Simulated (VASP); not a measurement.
Crystal: GaSe.

```
Ga Se
1.0
     3.77060    0.00000    0.00000
    -1.88530    3.26543    0.00000
     0.00000    0.00000   17.52661
Ga Se
4 4
Direct
  0.33333 0.66667 0.18033
  0.66667 0.33333 0.68033
  0.33333 0.66667 0.31967
  0.66667 0.33333 0.81967
  0.33333 0.66667 0.61407
  0.66667 0.33333 0.11407
  0.33333 0.66667 0.88593
  0.66667 0.33333 0.38593
```

```yaml
Program: VASP 6.6.1
Task: relaxation of shape and atoms at fixed volume
Functional: PBE
Potentials_or_basis: VASP PAW PBE potentials, release 64 (Ga_d, Se)
Cutoff: 500 eV
k_mesh: 12 × 12 × 2
Occupations: gaussian, width 0.02 eV
Spin: no spin polarisation
```

At the start: pressure 1.9 GPa; volume 26.97 Å³/atom.

Task: How do energy, volume and symmetry change on relaxing?

Result: Over 11 steps the energy falls by 4.5 meV/atom; space group P6_3/mmc (No. 194, to 0.1 Å) before and after.

Step by step:
```tsv
step	energy change (eV)	largest force (eV/Å)	pressure (GPa)	volume (Å³)
1	0.0000	0.2640	1.87	215.80
2	-0.0101	0.1335	1.53	215.80
3	-0.0111	0.2153	1.39	215.80
4	-0.0194	0.1505	1.15	215.80
5	-0.0244	0.0608	0.61	215.80
6	-0.0250	0.0449	0.74	215.80
7	-0.0329	0.0121	0.56	215.80
8	-0.0362	0.0239	0.36	215.80
9	-0.0362	0.0253	0.35	215.80
10	-0.0362	0.0294	0.30	215.80
11	-0.0363	0.0053	0.33	215.80
```

Final structure:
```cif
data_structure
_symmetry_space_group_name_H-M 'P 1'
_symmetry_Int_Tables_number 1
_cell_length_a 3.8094
_cell_length_b 3.8094
_cell_length_c 17.1717
_cell_angle_alpha 90.000
_cell_angle_beta 90.000
_cell_angle_gamma 120.000
_cell_volume 215.80
loop_
_atom_site_label
_atom_site_type_symbol
_atom_site_fract_x
_atom_site_fract_y
_atom_site_fract_z
_atom_site_occupancy
Ga1 Ga 0.33333 0.66667 0.17822 1
Ga2 Ga 0.66667 0.33333 0.67822 1
Ga3 Ga 0.33333 0.66667 0.32178 1
Ga4 Ga 0.66667 0.33333 0.82178 1
Se1 Se 0.33333 0.66667 0.60981 1
Se2 Se 0.66667 0.33333 0.10981 1
Se3 Se 0.33333 0.66667 0.89019 1
Se4 Se 0.66667 0.33333 0.39019 1
```

Caveat: this functional lacks dispersion, which binds layers or chains, so the pressure and a relaxed spacing across them are unreliable.

Cost: the PBE cell relaxation behind this (8 atoms in its input) needed 82 min of wall time on one MPI rank of virtual AMD Turin. Command: `mpirun -np 1 vasp_std > vasp.out`. The host was shared, so the time is rough.
